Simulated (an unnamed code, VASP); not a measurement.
# B2Te: VASP beside the unnamed code

File INCAR:

```
SYSTEM = B2Te
ALGO     = Normal         ! electronic algorithm
EDIFF    = 1E-7           ! SCF threshold, eV
EDIFFG   = -0.04          ! ionic threshold
ENCUT    = 500            ! plane-wave cutoff, eV
GGA      = PE             ! functional
GGA_COMPAT= .FALSE.      
IBRION   = 2              ! ionic algorithm
ISIF     = 3              ! what is computed and relaxed
ISMEAR   = 0              ! smearing method
LASPH    = .TRUE.         ! aspherical terms in the spheres
LCHARG   = .FALSE.        ! write CHGCAR
LREAL    = .FALSE.        ! projectors in reciprocal space
LWAVE    = .FALSE.        ! write WAVECAR
NELM     = 120            ! most SCF steps
NELMIN   = 4            
NSW      = 90             ! ionic steps
PREC     = Accurate       ! precision mode
SIGMA    = 0.1            ! smearing width, eV
```

The input KPOINTS:

```
k-points
0
G
  4 4 4
  0 0 0
```

POSCAR

```
B2Te
1.0
    0.0000000000      3.8590875400      3.8590875400
    3.8590875400      0.0000000000      3.8590875400
    3.8590875400      3.8590875400      0.0000000000
B Te
4 2
Direct
    0.4394835800      0.4394835800      0.4394835800
    0.4394835800      0.4394835800      0.6815492500
    0.4394835800      0.6815492500      0.4394835800
    0.6815492500      0.4394835800      0.4394835800
    0.0000000000      0.0000000000      0.0000000000
    0.2500000000      0.2500000000      0.2500000000
```

Input for the unnamed code:

```yaml
crystal:
  lattice:
    - [0.0, 3.85908754, 3.85908754]
    - [3.85908754, 0.0, 3.85908754]
    - [3.85908754, 3.85908754, 0.0]
  atoms:
    - { symbol: B, position: [0.43948358, 0.43948358, 0.43948358] }
    - { symbol: B, position: [0.43948358, 0.43948358, 0.68154925] }
    - { symbol: B, position: [0.43948358, 0.68154925, 0.43948358] }
    - { symbol: B, position: [0.68154925, 0.43948358, 0.43948358] }
    - { symbol: Te, position: [0.0, 0.0, 0.0] }
    - { symbol: Te, position: [0.25, 0.25, 0.25] }
basis:
  ecutwfc: 420
kpoints:
  mp_grid: { grid: [4, 4, 4] }
hamiltonian:
  xc: pbe
scf:
  occupations: { method: gaussian, width: 0.1 }
  lower_state_search: "off"
output:
  forces: true
  stress: true
  eigenvalues: true
relax:
  adjacent_minimum: "off"
  f_tol: 0.04
  max_steps: 70
  cell: { stress_tol: 0.4 }
```

Alike in both runs: task relaxation of cell and atoms; functional PBE; k mesh 4 × 4 × 4; occupations gaussian, width 0.1 eV; no spin polarisation.

```csv
,VASP,unnamed code
version,VASP 6.6.1,unnamed code
potentials or method,"VASP PAW PBE potentials, release 64 (B, Te)","scalar-relativistic, plane waves, PAW"
plane-wave cutoff (eV),500,420
valence electrons in the cell,24,44
```

```csv
,VASP,unnamed code,unnamed code less VASP
"gap on the k mesh at the Fermi level, each at its own relaxed structure (eV)",none,none,-
relaxed volume (Å³/atom),18.11,18.13,+0.018
relaxed length of the cell vector where the two differ most in proportion (Å),5.357,5.358,+0.0017
```

A gap of «none» marks a metal or a gap that the smearing closes. VASP's potentials hold 24 valence electrons a cell and the unnamed code's 44, so a difference there can come from the potentials and not from the codes.

Neither program's run includes spin-orbit coupling.

Time and hardware:

|  | VASP | unnamed code |
| --- | --- | --- |
| wall time | not given | 30 s |
| run on | 1 core | 1 thread |
| processor | Intel Xeon 8481C | Arm Neoverse N1 |
| launch command | `mpirun -np 1 vasp_std > vasp.out` | `dft run input.yaml --threads 1 --pin off --max-ram 2560MiB --backend cpu --events-out ev --progress --plain --runs-dir out` |

Each run was timed once on a host shared with other jobs, which can slow it. The unnamed code's time covers its whole relaxation, of 6 steps. The unnamed code was a development build.
